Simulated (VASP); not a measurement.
# MgPb2S3 (P3m1) in VASP: relaxation of cell and atoms with r2SCAN+rVV10

Aim: the relaxation of cell and atoms of MgPb2S3 with r2SCAN+rVV10.

Everything below comes from runs of VASP 6.6.1. Logs are shortened: lines on timing, memory, paths and dates and some standing lists are left out, and cuts for length are marked.

## 1. The cell of the first run

The structure is trigonal, space group P3m1 (No. 156). The conventional cell has a = 4.081 Å, b = 4.081 Å, c = 12.219 Å, α = 90.00°, β = 90.00°, γ = 120.00°. Within 3.2 Å of Mg (site symmetry 3m) lie 4 S at 2.44 to 2.54 Å. Pb (site symmetry 3m) has 4 S at 2.73 to 3.08 Å within 3.6 Å. Within 3.6 Å of Pb (site symmetry 3m) lie 4 S at 2.75 to 3.15 Å. S (site symmetry 3m) has 4 Pb at 2.75 to 3.08 Å within 3.6 Å. S (site symmetry 3m) has 3 Mg at 2.44 Å and 1 Pb at 3.15 Å within 3.2 Å. S (site symmetry 3m) has 1 Mg at 2.54 Å and 3 Pb at 2.73 Å within 3.3 Å.

## 2. Relaxation of cell and atoms, r2SCAN+rVV10

Contents of POSCAR:

```
MgPb2S3
1.0
    4.0814632573      0.0000000000      0.0000000000
   -2.0407316287      3.5346508654      0.0000000000
    0.0000000000      0.0000000000     12.2194539515
Mg Pb S
1 2 3
Direct
    0.3333333333      0.6666666667      0.6684573327
    0.0000000000      0.0000000000      0.9897662221
    0.6666666667      0.3333333333      0.3578714247
    0.0000000000      0.0000000000      0.2421919150
    0.6666666667      0.3333333333      0.6155201403
    0.3333333333      0.6666666667      0.8761929651
```

Contents of INCAR.step1:

```
SYSTEM = MgPb2S3
  ALGO = Normal
  EDIFF = 1E-4
  ENCUT = 600
  GGA = PE
  ISMEAR = -1
  LASPH = .TRUE.
  LCHARG = .FALSE.
  LREAL = .FALSE.
  LWAVE = .TRUE.
  NELM = 80
  PREC = Accurate
  SIGMA = 0.03
```

Contents of INCAR.step2:

```
SYSTEM = MgPb2S3
  ALGO = Normal
  BPARAM = 11.95
  CPARAM = 0.0093
  EDIFF = 1E-6
  EDIFFG = -0.01
  ENCUT = 600
  IBRION = 2
  ISIF = 3
  ISMEAR = -1
  ISTART = 1
  IVDW_NL = 2
  LASPH = .TRUE.
  LCHARG = .FALSE.
  LMIXTAU = .TRUE.
  LREAL = .FALSE.
  LUSE_VDW = .TRUE.
  LWAVE = .FALSE.
  METAGGA = R2SCAN
  NELM = 80
  NSW = 100
  PREC = Accurate
  SIGMA = 0.03
```

Contents of KPOINTS:

```
k-points
0
G
  6 6 2
  0 0 0
```

Potentials or basis: VASP PAW PBE potentials, release 64 (Mg, Pb_d, S).

Launch:

```
cat potpaw_PBE.64/Mg/POTCAR potpaw_PBE.64/Pb_d/POTCAR potpaw_PBE.64/S/POTCAR > POTCAR
cp INCAR.step1 INCAR
mpirun -np 1 vasp_std > vasp.out
cp INCAR.step2 INCAR
mpirun -np 1 vasp_std > vasp.out
```

OUTCAR:

```text
SYSTEM = MgPb2S3
   BPARAM = 11.95
   EDIFF = 1E-6
   EDIFFG = -0.01
   ENCUT = 600
   IBRION = 2
   ISIF = 3
   ISMEAR = -1
   ISTART = 1
   IVDW_NL = 2
   LASPH = .TRUE.
   LREAL = .FALSE.
   METAGGA = R2SCAN
   NELM = 80
   NSW = 100
   PREC = Accurate

 ion  position               nearest neighbor table
   1  0.333  0.667  0.668-   5 2.44   5 2.44   5 2.44   6 2.54
   2  0.000  0.000  0.990-   6 2.73   6 2.73   6 2.73   4 3.08
   3  0.667  0.333  0.358-   4 2.75   4 2.75   4 2.75   5 3.15
   4  0.000  0.000  0.242-   3 2.75   3 2.75   3 2.75   2 3.08
   5  0.667  0.333  0.616-   1 2.44   1 2.44   1 2.44   3 3.15
   6  0.333  0.667  0.876-   1 2.54   2 2.73   2 2.73   2 2.73

  LATTYP: Found a hexagonal cell.
 ALAT       =     4.0814632573
 C/A-ratio  =     2.9938904704

  Lattice vectors:

 A1 = (   4.0814632573,   0.0000000000,   0.0000000000)
 A2 = (  -2.0407316287,   3.5346508654,   0.0000000000)
 A3 = (   0.0000000000,   0.0000000000,  12.2194539515)

Analysis of symmetry for initial positions (statically):
=====================================================================
 Subroutine PRICEL returns:
 Original cell was already a primitive cell.

 Routine SETGRP: Setting up the symmetry group for a
 hexagonal supercell.

 Subroutine GETGRP returns: Found  6 space group operations
 (whereof  6 operations were pure point group operations)
 out of a pool of 24 trial point group operations.

The static configuration has the point symmetry C_3v.

Analysis of symmetry for dynamics (positions and initial velocities):
=====================================================================
 Subroutine PRICEL returns:
 Original cell was already a primitive cell.

 Routine SETGRP: Setting up the symmetry group for a
 hexagonal supercell.

 Subroutine GETGRP returns: Found  6 space group operations
 (whereof  6 operations were pure point group operations)
 out of a pool of 24 trial point group operations.

The dynamic configuration has the point symmetry C_3v.

 Subroutine INISYM returns: Found  6 space group operations
 (whereof  6 operations are pure point group operations),
 and found     1 'primitive' translations

----------------------------------------------------------------------------------------

                                     Primitive cell

  volume of cell :     176.2845

  direct lattice vectors                    reciprocal lattice vectors
     4.081463257  0.000000000  0.000000000     0.245010168  0.141456687  0.000000000
    -2.040731629  3.534650865  0.000000000     0.000000000  0.282913373  0.000000000
     0.000000000  0.000000000 12.219453952     0.000000000  0.000000000  0.081836717

  length of vectors
     4.081463257  4.081463257 12.219453952     0.282913373  0.282913373  0.081836717

  position of ions in fractional coordinates (direct lattice)
     0.333333333  0.666666667  0.668457333
     0.000000000  0.000000000  0.989766222
     0.666666667  0.333333333  0.357871425
     0.000000000  0.000000000  0.242191915
     0.666666667  0.333333333  0.615520140
     0.333333333  0.666666667  0.876192965

  ion indices of the primitive-cell ions
   primitive index   ion index
                 1           1
                 2           2
                 3           3
                 4           4
                 5           5
                 6           6

----------------------------------------------------------------------------------------

 KPOINTS: k-points

Automatic generation of k-mesh.
 Grid dimensions read from file:
 generate k-points for:    6    6    2

 Generating k-lattice:

  Cartesian coordinates                     Fractional coordinates (reciprocal lattice)
     0.040835028  0.023576114  0.000000000     0.166666667  0.000000000  0.000000000
     0.000000000  0.047152229  0.000000000     0.000000000  0.166666667  0.000000000
     0.000000000  0.000000000  0.040918359     0.000000000  0.000000000  0.500000000

  Length of vectors
     0.047152229  0.047152229  0.040918359

  Shift w.r.t. Gamma in fractional coordinates (k-lattice)
     0.000000000  0.000000000  0.000000000

 Subroutine IBZKPT returns following result:
 ===========================================

 Found     14 irreducible k-points:

 Following reciprocal coordinates:
            Coordinates               Weight
  0.000000  0.000000  0.000000      1.000000
  0.166667  0.000000  0.000000      6.000000
  0.333333 -0.000000  0.000000      6.000000
  0.500000 -0.000000  0.000000      3.000000
  0.166667  0.166667  0.000000      6.000000
  0.333333  0.166667  0.000000     12.000000
  0.333333  0.333333  0.000000      2.000000
  0.000000  0.000000  0.500000      1.000000
  0.166667  0.000000  0.500000      6.000000
  0.333333 -0.000000  0.500000      6.000000
  0.500000 -0.000000  0.500000      3.000000
  0.166667  0.166667  0.500000      6.000000
  0.333333  0.166667  0.500000     12.000000
  0.333333  0.333333  0.500000      2.000000
   k-points           NKPTS =     14   k-points in BZ     NKDIM =     14   number of bands    NBANDS=     28
   number of dos      NEDOS =    301   number of ions     NIONS =      6
   total plane-waves  NPLWV = 127008
   dimension x,y,z NGX =    36 NGY =   36 NGZ =   98
   dimension x,y,z NGXF=    72 NGYF=   72 NGZF=  196
   ions per type =               1   2   3
   NGX,Y,Z   is equivalent  to a cutoff of  14.66, 14.66, 13.33 a.u.
   NGXF,Y,Z  is equivalent  to a cutoff of  29.33, 29.33, 26.67 a.u.
 SYSTEM =  MgPb2S3
   PREC   = accura    normal or accurate (medium, high low for compatibility)
   ISTART =      1    job   : 0-new  1-cont  2-samecut
   ICHARG =      0    charge: 1-file 2-atom 10-const
   ISPIN  =      1    spin polarized calculation?
   LNONCOLLINEAR =      F non collinear calculations
   LSORBIT =      F    spin-orbit coupling
   LASPH  =      T    aspherical Exc in radial PAW
   ENCUT  =  600.0 eV  44.10 Ry    6.64 a.u.   8.15  8.15 24.41*2*pi/ulx,y,z
   NELM   =     80;   NELMIN=  2; NELMDL=  0     # of ELM steps
   EDIFF  = 0.1E-05   stopping-criterion for ELM
   LREAL  =      F    real-space projection
   EDIFFG = -.1E-01   stopping-criterion for IOM
   NSW    =    100    number of steps for IOM
   IBRION =      2    ionic relax: 0-MD 1-quasi-New 2-CG
   NFREE  =      1    steps in history (QN), initial steepest desc. (CG)
   ISIF   =      3    stress and relaxation
   ISYM   =      2    0-nonsym 1-usesym 2-fastsym
   POTIM  = 0.5000    time-step for ionic-motion
   TEBEG  =    0.0;   TEEND  =   0.0 temperature during run
   PSTRESS=    0.0 pullay stress
   NELECT =      48.0000    total number of electrons
   NUPDOWN=      -1.0000    fix difference up-down
   EMIN   =  10.00;   EMAX   =-10.00  energy-range for DOS
   EFERMI =   0.00;   METHOD = LEGACY
   ISMEAR =    -1;   SIGMA  =   0.03  broadening in eV -4-tet -1-fermi 0-gaus
   EFERMI_NEDOS =   21; number of points for ismear=-14 and -15
   IALGO  =     38    algorithm
   IMIX   =      4    mixing-type and parameters
     AMIX     =   0.40;   BMIX     =  1.00
     AMIX_MAG =   1.60;   BMIX_MAG =  1.00
  volume/ion in A,a.u.               =      29.38       198.27
  Fermi-wavevector in a.u.,A,eV,Ry     =   1.061086  2.005161 15.318842  1.125903
  Thomas-Fermi vector in A             =   2.196490
   LORBIT       =      0    0 simple, 1 ext, 2 COOP (PROOUT), +10 PAW based schemes
   METAGGA = R2SCAN    functional components
   LHFCALC =     F    Hartree Fock is set to
   AEXX    =    0.0000 exact exchange contribution
   IVDW_NL    =     2    kernel type
   BPARAM     =11.9500
   IVDW    =     0    specifies the selected vdW correction
   LEPSILON=     F    determine dielectric tensor
   LRPA    =     F    only Hartree local field effects (RPA)
 conjugate gradient relaxation of ions
 non-spin polarized calculation
  energy-cutoff  :      600.00
  volume of cell :      176.28
 maximum number of plane-waves:      5935
 NGX is ok and might be reduce to    36

--------------------------------------- Ionic step        1  -------------------------------------------

 number of electron      48.0000000 magnetization

 Free energy of the ion-electron system (eV)
  ---------------------------------------------------
  ext. energy  EPLUGINS =         0.00000000
  ---------------------------------------------------
  free energy    TOTEN  =      -144.14834666 eV

  energy without entropy =     -144.14834666  energy(sigma->0) =     -144.14834666

------------------------ aborting loop because EDIFF is reached ----------------------------------------

  FORCE on cell =-STRESS in cart. coord.  units (eV):
  Direction    XX          YY          ZZ          XY          YZ          ZX
  --------------------------------------------------------------------------------------
  -------------------------------------------------------------------------------------
  Total        0.0428072      0.0428072      0.8018438     -0.0000000     -0.0000000     -0.0000000
  in kB        0.3890571      0.3890571      7.2876275     -0.0000000     -0.0000000     -0.0000000
  external PRESSURE =       2.6885806 kB  Pullay stress =       0.0000000 kB
[... 101 lines left out ...]
  FREE ENERGIE OF THE ION-ELECTRON SYSTEM (eV)
  ---------------------------------------------------
  free  energy   TOTEN  =      -144.1528321605 eV

  energy  without entropy=     -144.1528321601  energy(sigma->0) =     -144.15283216

[... ionic steps 4 to 10 ...]

--------------------------------------- Ionic step       11  -------------------------------------------

 number of electron      47.9999999 magnetization

------------------------ aborting loop because EDIFF is reached ----------------------------------------

  FORCE on cell =-STRESS in cart. coord.  units (eV):
  Direction    XX          YY          ZZ          XY          YZ          ZX
  --------------------------------------------------------------------------------------
  -------------------------------------------------------------------------------------
  Total        0.0262169      0.0262169      0.0415005     -0.0000000      0.0000000     -0.0000000
  in kB        0.2375209      0.2375209      0.3759879     -0.0000000      0.0000000     -0.0000000
  external PRESSURE =       0.2836766 kB  Pullay stress =       0.0000000 kB
[... 65 lines left out ...]
  energy  without entropy=     -144.1580047044  energy(sigma->0) =     -144.15800470

--------------------------------------- Ionic step       13  -------------------------------------------

 number of electron      47.9999999 magnetization

 Free energy of the ion-electron system (eV)
  ---------------------------------------------------
  ext. energy  EPLUGINS =         0.00000000
  ---------------------------------------------------
  free energy    TOTEN  =      -144.15802815 eV

  energy without entropy =     -144.15802815  energy(sigma->0) =     -144.15802815

 E-fermi :   3.4582     XC(G=0):  -8.9575

 val. band max:        2.8549680093   @ k =   0.1667   0.0000   0.0000
 cond. band min:       4.0403202413   @ k =   0.5000  -0.0000   0.0000
 fundamental gap:      1.1853522319
 Fermi energy:         3.4581861513

 k-point     1 :       0.0000    0.0000    0.0000
  band No.  band energies     occupation
      1     -14.5998      2.00000
      2     -14.5998      2.00000
      3     -14.5208      2.00000
      4     -14.4919      2.00000
      5     -14.4919      2.00000
      6     -14.1271      2.00000
[... 456 lines left out ...]
  FREE ENERGIE OF THE ION-ELECTRON SYSTEM (eV)
  ---------------------------------------------------
  free  energy   TOTEN  =      -144.1580281472 eV

  energy  without entropy=     -144.1580281468  energy(sigma->0) =     -144.15802815

 reached required accuracy - stopping structural energy minimisation
```

Wall time 83 min (1 thread of Intel Xeon 8259CL, shared host); peak memory 0.89 GiB.

What came out:

| Item | Value |
| --- | --- |
| Free energy | -144.1580 eV |
| Relaxed volume | 29.49 Å³/atom |
| Relaxed cell | a = 4.056 Å, b = 4.056 Å, c = 12.419 Å, α = 90.00°, β = 90.00°, γ = 120.00° |
| Space group after relaxing (to 0.1 Å) | P3m1 (No. 156) |
| Energy gained by relaxing | 1.6 meV/atom |
| Ionic steps | 13 |
| Pressure after relaxing | 0.0 GPa |
| Largest force after relaxing | 0.005 eV/Å |
| Band gap on the k mesh | 1.19 eV (least direct gap 1.72 eV) |

Forces in eV/Å, atoms in the order of the input:
```
Mg   0.000  0.000 -0.005
Pb   0.000  0.000  0.003
Pb   0.000  0.000  0.005
S    0.000  0.000 -0.003
S    0.000  0.000  0.000
S    0.000  0.000  0.000
```

Step by step:
| step | energy change (eV) | largest force (eV/Å) | pressure (GPa) | volume (Å³) |
| --- | --- | --- | --- | --- |
| 1 | 0.0000 | 0.1638 | 0.27 | 176.28 |
| 2 | -0.0043 | 0.0776 | -0.17 | 177.54 |
| 3 | -0.0045 | 0.0814 | -0.26 | 177.83 |
| 4 | -0.0076 | 0.0781 | -0.13 | 177.23 |
| 5 | -0.0088 | 0.0769 | 0.02 | 176.60 |
| 6 | -0.0089 | 0.0771 | 0.03 | 176.55 |
| 7 | -0.0093 | 0.0408 | 0.02 | 176.66 |
| 8 | -0.0095 | 0.0355 | 0.01 | 176.80 |
| 9 | -0.0096 | 0.0185 | -0.02 | 176.94 |
| 10 | -0.0096 | 0.0162 | -0.03 | 177.00 |
| 11 | -0.0097 | 0.0116 | 0.03 | 176.84 |
| 12 | -0.0097 | 0.0112 | 0.03 | 176.87 |
| 13 | -0.0097 | 0.0049 | 0.01 | 176.92 |

Final structure:
```yaml
crystal:
  lattice:
    - [4.05585, 0.00000, 0.00000]
    - [-2.02792, 3.51247, 0.00000]
    - [0.00000, 0.00000, 12.41899]
  atoms:
    - { symbol: Mg, position: [0.33333, 0.66667, 0.66894] }
    - { symbol: Pb, position: [0.00000, 0.00000, 0.98819] }
    - { symbol: Pb, position: [0.66667, 0.33333, 0.35847] }
    - { symbol: S, position: [0.00000, 0.00000, 0.24247] }
    - { symbol: S, position: [0.66667, 0.33333, 0.61797] }
    - { symbol: S, position: [0.33333, 0.66667, 0.87396] }
```

Caveat: the PAW data sets were made with another functional, which shifts forces and pressure a little; spin-orbit coupling is left out, which moves the levels of the heavy elements.
